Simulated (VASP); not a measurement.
# AgI in VASP: a series of runs

Runs on AgI. Level: PBE. Tasks: single point.

Program: VASP 6.6.1. These are calculated values, not measurements. Logs are shortened: lines on timing, memory, paths and dates and some standing lists are left out, and cuts for length are marked.

## 1. The cell of the first run

The cell holds a wire with vacuum, 2 atoms: a = 11.300 Å, b = 9.300 Å, c = 4.987 Å, α = 90.00°, β = 90.00°, γ = 90.00°.

## 2. Single point, PBE, collinear spin, ferromagnetic start

File INCAR:

```
SYSTEM = AgI
PREC = Accurate
ENCUT = 400
EDIFF = 1E-6
ISMEAR = 0
SIGMA = 0.05
LREAL = .False.
LASPH = .True.
NELM = 200
ALGO = Normal
ISIF = 2
LWAVE = .False.
LCHARG = .False.
ISPIN = 2
MAGMOM = 0.5 0.5
LORBIT = 11
LMAXMIX = 4
GGA = PE
NBANDS = 20
GGA_COMPAT = .False.
```

File KPOINTS:

```
regular mesh
0
Gamma
  1 1 23
  0 0 0
```

File POSCAR:

```
AgI
1.0
   11.3000000000      0.0000000000      0.0000000000
    0.0000000000      9.3000000000      0.0000000000
    0.0000000000      0.0000000000      4.9867093074
Ag I
1 1
Direct
    0.4606480986      0.5000000000      0.0000000000
    0.5393519014      0.5000000000      0.5000000000
```

Potentials or basis: VASP PAW PBE potentials, release 64 (Ag, I).

On the command line:

```sh
cat potpaw_PBE.64/Ag/POTCAR potpaw_PBE.64/I/POTCAR > POTCAR
mpirun -np 1 vasp_std > vasp.out
```

OUTCAR:

```text
SYSTEM = AgI
   PREC = Accurate
   ENCUT = 400
   EDIFF = 1E-6
   ISMEAR = 0
   LREAL = .False.
   LASPH = .True.
   NELM = 200
   ISIF = 2
   ISPIN = 2
   LORBIT = 11
   GGA = PE

 ion  position               nearest neighbor table
   1  0.461  0.500  0.000-   2 2.65   2 2.65
   2  0.539  0.500  0.500-   1 2.65   1 2.65

  LATTYP: Found a simple orthorhombic cell.
 ALAT       =     4.9867093074
 B/A-ratio  =     1.8649573149
 C/A-ratio  =     2.2660234041

  Lattice vectors:

 A1 = (   0.0000000000,   0.0000000000,  -4.9867093074)
 A2 = (   0.0000000000,   9.3000000000,   0.0000000000)
 A3 = (  11.3000000000,   0.0000000000,   0.0000000000)

Analysis of symmetry for initial positions (statically):
=====================================================================
 Subroutine PRICEL returns:
 Original cell was already a primitive cell.

 Routine SETGRP: Setting up the symmetry group for a
 simple orthorhombic supercell.

 Subroutine GETGRP returns: Found  4 space group operations
 (whereof  4 operations were pure point group operations)
 out of a pool of  8 trial point group operations.

The static configuration has the point symmetry C_2v.

Analysis of symmetry for dynamics (positions and initial velocities):
=====================================================================
 Subroutine PRICEL returns:
 Original cell was already a primitive cell.

 Routine SETGRP: Setting up the symmetry group for a
 simple orthorhombic supercell.

 Subroutine GETGRP returns: Found  4 space group operations
 (whereof  4 operations were pure point group operations)
 out of a pool of  8 trial point group operations.

The dynamic configuration has the point symmetry C_2v.

Analysis of structural, dynamic, and magnetic symmetry:
=====================================================================
 Subroutine PRICEL returns:
 Original cell was already a primitive cell.

 Routine SETGRP: Setting up the symmetry group for a
 simple orthorhombic supercell.

 Subroutine GETGRP returns: Found  4 space group operations
 (whereof  4 operations were pure point group operations)
 out of a pool of  8 trial point group operations.

The overall configuration has the point symmetry C_2v.

 Subroutine INISYM returns: Found  4 space group operations
 (whereof  4 operations are pure point group operations),
 and found     1 'primitive' translations

----------------------------------------------------------------------------------------

                                     Primitive cell

  volume of cell :     524.0533

  direct lattice vectors                    reciprocal lattice vectors
    11.300000000  0.000000000  0.000000000     0.088495575  0.000000000  0.000000000
     0.000000000  9.300000000  0.000000000     0.000000000  0.107526882  0.000000000
     0.000000000  0.000000000  4.986709307     0.000000000  0.000000000  0.200533045

  length of vectors
    11.300000000  9.300000000  4.986709307     0.088495575  0.107526882  0.200533045

  position of ions in fractional coordinates (direct lattice)
     0.460648099  0.500000000  0.000000000
     0.539351901  0.500000000  0.500000000

  ion indices of the primitive-cell ions
   primitive index   ion index
                 1           1
                 2           2

----------------------------------------------------------------------------------------

 KPOINTS: regular mesh

Automatic generation of k-mesh.
 Grid dimensions read from file:
 generate k-points for:    1    1   23

 Generating k-lattice:

  Cartesian coordinates                     Fractional coordinates (reciprocal lattice)
     0.088495575  0.000000000  0.000000000     1.000000000  0.000000000  0.000000000
     0.000000000  0.107526882  0.000000000     0.000000000  1.000000000  0.000000000
     0.000000000  0.000000000  0.008718828     0.000000000  0.000000000  0.043478261

  Length of vectors
     0.088495575  0.107526882  0.008718828

  Shift w.r.t. Gamma in fractional coordinates (k-lattice)
     0.000000000  0.000000000  0.000000000

 Subroutine IBZKPT returns following result:
 ===========================================

 Found     12 irreducible k-points:

 Following reciprocal coordinates:
            Coordinates               Weight
  0.000000  0.000000  0.000000      1.000000
  0.000000  0.000000  0.043478      2.000000
  0.000000  0.000000  0.086957      2.000000
  0.000000  0.000000  0.130435      2.000000
  0.000000  0.000000  0.173913      2.000000
  0.000000  0.000000  0.217391      2.000000
  0.000000  0.000000  0.260870      2.000000
  0.000000  0.000000  0.304348      2.000000
  0.000000  0.000000  0.347826      2.000000
  0.000000  0.000000  0.391304      2.000000
  0.000000  0.000000  0.434783      2.000000
  0.000000  0.000000  0.478261      2.000000
   k-points           NKPTS =     12   k-points in BZ     NKDIM =     12   number of bands    NBANDS=     20
   number of dos      NEDOS =    301   number of ions     NIONS =      2
   total plane-waves  NPLWV = 184320
   dimension x,y,z NGX =    80 NGY =   64 NGZ =   36
   dimension x,y,z NGXF=   160 NGYF=  128 NGZF=   72
   ions per type =               1   1
   NGX,Y,Z   is equivalent  to a cutoff of  11.77, 11.44, 12.00 a.u.
   NGXF,Y,Z  is equivalent  to a cutoff of  23.54, 22.88, 24.00 a.u.
 SYSTEM =  AgI
   PREC   = accura    normal or accurate (medium, high low for compatibility)
   ISTART =      0    job   : 0-new  1-cont  2-samecut
   ICHARG =      2    charge: 1-file 2-atom 10-const
   ISPIN  =      2    spin polarized calculation?
   LNONCOLLINEAR =      F non collinear calculations
   LSORBIT =      F    spin-orbit coupling
   LASPH  =      T    aspherical Exc in radial PAW
   ENCUT  =  400.0 eV  29.40 Ry    5.42 a.u.  18.43 15.17  8.13*2*pi/ulx,y,z
   NELM   =    200;   NELMIN=  2; NELMDL= -5     # of ELM steps
   EDIFF  = 0.1E-05   stopping-criterion for ELM
   LREAL  =      F    real-space projection
   EDIFFG = 0.1E-04   stopping-criterion for IOM
   NSW    =      0    number of steps for IOM
   IBRION =     -1    ionic relax: 0-MD 1-quasi-New 2-CG
   NFREE  =      0    steps in history (QN), initial steepest desc. (CG)
   ISIF   =      2    stress and relaxation
   ISYM   =      2    0-nonsym 1-usesym 2-fastsym
   POTIM  = 0.5000    time-step for ionic-motion
   TEBEG  =    0.0;   TEEND  =   0.0 temperature during run
   PSTRESS=    0.0 pullay stress
   NELECT =      18.0000    total number of electrons
   NUPDOWN=      -1.0000    fix difference up-down
   EMIN   =  10.00;   EMAX   =-10.00  energy-range for DOS
   EFERMI =   0.00;   METHOD = LEGACY
   ISMEAR =     0;   SIGMA  =   0.05  broadening in eV -4-tet -1-fermi 0-gaus
   EFERMI_NEDOS =   21; number of points for ismear=-14 and -15
   IALGO  =     38    algorithm
   IMIX   =      4    mixing-type and parameters
     AMIX     =   0.40;   BMIX     =  1.00
     AMIX_MAG =   1.60;   BMIX_MAG =  1.00
  volume/ion in A,a.u.               =     262.03      1768.24
  Fermi-wavevector in a.u.,A,eV,Ry     =   0.532158  1.005633  3.853062  0.283192
  Thomas-Fermi vector in A             =   1.555515
   LORBIT       =     11    0 simple, 1 ext, 2 COOP (PROOUT), +10 PAW based schemes
   GGA     = PE    functional components
   LHFCALC =     F    Hartree Fock is set to
   AEXX    =    0.0000 exact exchange contribution
   IVDW    =     0    specifies the selected vdW correction
   LEPSILON=     F    determine dielectric tensor
   LRPA    =     F    only Hartree local field effects (RPA)
 spin polarized calculation
 Gauss-broadening in eV      SIGMA  =   0.05
  energy-cutoff  :      400.00
  volume of cell :      524.05
 maximum number of plane-waves:      9542
 NGX is ok and might be reduce to    80
   NGX = 37   NGY = 31   NGZ = 17

 number of electron      18.0000004 magnetization       0.0000205

 number of electron      18.0000004 magnetization      -0.0000169

 Free energy of the ion-electron system (eV)
  ---------------------------------------------------
  ext. energy  EPLUGINS =         0.00000000
  ---------------------------------------------------
  free energy    TOTEN  =        -4.20840865 eV

  energy without entropy =       -4.20840865  energy(sigma->0) =       -4.20840865

 E-fermi :  -4.7693     XC(G=0):  -1.9473

 val. band max:       -5.0538346774   @ k =   0.0000   0.0000   0.4783
 cond. band min:      -2.3051865520   @ k =   0.0000   0.0000   0.0000
 fundamental gap:      2.7486481254
 Fermi energy:        -4.7693015997

 spin component 1

 k-point     1 :       0.0000    0.0000    0.0000
  band No.  band energies     occupation
      1     -16.3286      1.00000
      2      -8.4461      1.00000
      3      -7.9297      1.00000
      4      -7.4686      1.00000
      5      -7.3442      1.00000
      6      -7.2604      1.00000
[... 12 lines left out ...]
     19       3.4014      0.00000
     20       3.6400      0.00000
[... 231 lines left out ...]
 k-point    12 :       0.0000    0.0000    0.4783
  band No.  band energies     occupation
      1     -16.1534      1.00000
      2      -9.0865      1.00000
      3      -7.8159      1.00000
      4      -7.5352      1.00000
      5      -7.3080      1.00000
      6      -7.2781      1.00000
[... 12 lines left out ...]
     19       3.4786      0.00000
     20       3.5533      0.00000
 Fermi energy:        -4.7693015997

 spin component 2

 k-point     1 :       0.0000    0.0000    0.0000
  band No.  band energies     occupation
      1     -16.3286      1.00000
      2      -8.4461      1.00000
      3      -7.9297      1.00000
      4      -7.4686      1.00000
      5      -7.3442      1.00000
      6      -7.2604      1.00000
[... 12 lines left out ...]
     19       3.3985      0.00000
     20       3.6400      0.00000
[... 231 lines left out ...]
 k-point    12 :       0.0000    0.0000    0.4783
  band No.  band energies     occupation
      1     -16.1534      1.00000
      2      -9.0865      1.00000
      3      -7.8159      1.00000
      4      -7.5352      1.00000
      5      -7.3080      1.00000
      6      -7.2781      1.00000
[... 12 lines left out ...]
     19       3.4762      0.00000
     20       3.5522      0.00000

------------------------ aborting loop because EDIFF is reached ----------------------------------------

  FORCE on cell =-STRESS in cart. coord.  units (eV):
  Direction    XX          YY          ZZ          XY          YZ          ZX
  --------------------------------------------------------------------------------------
  -------------------------------------------------------------------------------------
  Total       -0.0692573     -0.0409134     -0.1165879      0.0000000      0.0000000      0.0000000
  in kB       -0.2117388     -0.1250837     -0.3564419      0.0000000      0.0000000      0.0000000
  external PRESSURE =      -0.2310881 kB  Pullay stress =       0.0000000 kB

 VOLUME and BASIS-vectors are now :
 -----------------------------------------------------------------------------
  energy-cutoff  :      400.00
  volume of cell :      524.05
      direct lattice vectors                 reciprocal lattice vectors
    11.300000000  0.000000000  0.000000000     0.088495575  0.000000000  0.000000000
     0.000000000  9.300000000  0.000000000     0.000000000  0.107526882  0.000000000
     0.000000000  0.000000000  4.986709307     0.000000000  0.000000000  0.200533045

 POSITION                                       TOTAL-FORCE (eV/Angst)
 -----------------------------------------------------------------------------------
      5.20532      4.65000      0.00000         0.010789      0.000000      0.000000
      6.09468      4.65000      2.49335        -0.010789      0.000000      0.000000
 -----------------------------------------------------------------------------------
    total drift:                               -0.000445      0.000000     -0.000001

  FREE ENERGIE OF THE ION-ELECTRON SYSTEM (eV)
  ---------------------------------------------------
  free  energy   TOTEN  =        -4.2084086499 eV

  energy  without entropy=       -4.2084086499  energy(sigma->0) =       -4.20840865

 total charge

# of ion       s       p       d       tot
------------------------------------------
    1        0.341   0.159   9.294   9.795
    2        1.495   2.776   0.024   4.295
--------------------------------------------------
tot          1.836   2.935   9.318  14.090

 magnetization (x)

# of ion       s       p       d       tot
------------------------------------------
    1        0.000  -0.000   0.000   0.000
    2       -0.000   0.000  -0.000   0.000
--------------------------------------------------
tot         -0.000   0.000   0.000   0.000
```

It took 4.3 min on 1 thread of Intel Xeon 6975P-C (Granite Rapids), shared host; peak memory 0.6 GiB.

Results:

| Item | Value |
| --- | --- |
| Free energy | -4.2084 eV |
| Largest force | 0.011 eV/Å |
| Band gap on the k mesh | 2.75 eV, indirect (least direct gap 3.16 eV) |
| Net moment | 0.00 μB per cell |
| Valence electrons inside the program's atomic spheres | Ag 9.79; I 4.29 |

Forces in eV/Å, atoms in the order of the input:
```
Ag   0.011  0.000  0.000
I   -0.011  0.000  0.000
```

Caveat: spin-orbit coupling is left out, which moves the levels of the heavy elements.

## 3. Single point, PBE, collinear spin, ferromagnetic start

This run uses another cell than the first one, of 143.93 Å³/atom, 0.549 times its volume.

File INCAR:

```
PREC     = Accurate       # precision mode
ENCUT    = 400            # plane-wave cutoff, eV
EDIFF    = 1E-6           # SCF threshold, eV
ISMEAR   = 0              # smearing method
SIGMA    = 0.05           # smearing width, eV
LREAL    = F              # projectors in reciprocal space
LASPH    = T              # aspherical terms in the spheres
NELM     = 200            # most SCF steps
ALGO     = Normal         # electronic algorithm
ISIF     = 2              # what is computed and relaxed
LWAVE    = F              # write WAVECAR
LCHARG   = F              # write CHGCAR
ISPIN    = 2              # spin polarisation
MAGMOM   = 0.5 0.5        # initial moments
LORBIT   = 11             # projections on sites
LMAXMIX  = 4              # l up to which the mixer works
GGA      = PE             # functional
NBANDS   = 20             # bands
GGA_COMPAT= F
```

File KPOINTS:

```
regular mesh
0
Gamma
  1 1 23
```

File POSCAR:

```
AgI
1.0
   11.3000000000      0.0000000000      0.0000000000
    0.0000000000      9.3000000000      0.0000000000
    0.0000000000      0.0000000000      2.7392562295
Ag I
1 1
Direct
    0.3970892216      0.5000000000      0.0000000000
    0.6029107784      0.5000000000      0.5000000000
```

Potentials or basis: VASP PAW PBE potentials, release 64 (Ag, I).

On the command line:

```sh
cat potpaw_PBE.64/Ag/POTCAR potpaw_PBE.64/I/POTCAR > POTCAR
mpirun -np 1 vasp_std > vasp.out
```

Wall time 100 s (1 thread of Intel Xeon 6975P-C (Granite Rapids), shared host); peak memory 0.36 GiB.

Results (log left out):

| Property | Result |
| --- | --- |
| Free energy | -2.5403 eV |
| Largest force | 1.511 eV/Å |
| Band gap on the k mesh | 0.19 eV, direct |
| Net moment | 0.00 μB per cell |
| Valence electrons inside the program's atomic spheres | Ag 9.86; I 4.36 |

Forces on the atoms (eV/Å):
```
Ag  -1.511  0.000  0.000
I    1.511  0.000  0.000
```

Levels at points of the mesh, in eV from the valence-band top:
Spin up:
```
           k point  band 6  band 7  band 8  band 9  band 10  band 11  band 12  band 13
(0.00, 0.00, 0.00)   -3.68   -3.44   -3.34   -0.44     2.41     3.36     3.96     4.15
```
Spin down:
| k point | band 6 | band 7 | band 8 | band 9 | band 10 | band 11 | band 12 | band 13 |
| --- | --- | --- | --- | --- | --- | --- | --- | --- |
| (0.00, 0.00, 0.00) | -3.68 | -3.44 | -3.34 | -0.44 | 2.41 | 3.36 | 3.96 | 4.15 |

Caveat: spin-orbit coupling is left out, which moves the levels of the heavy elements.
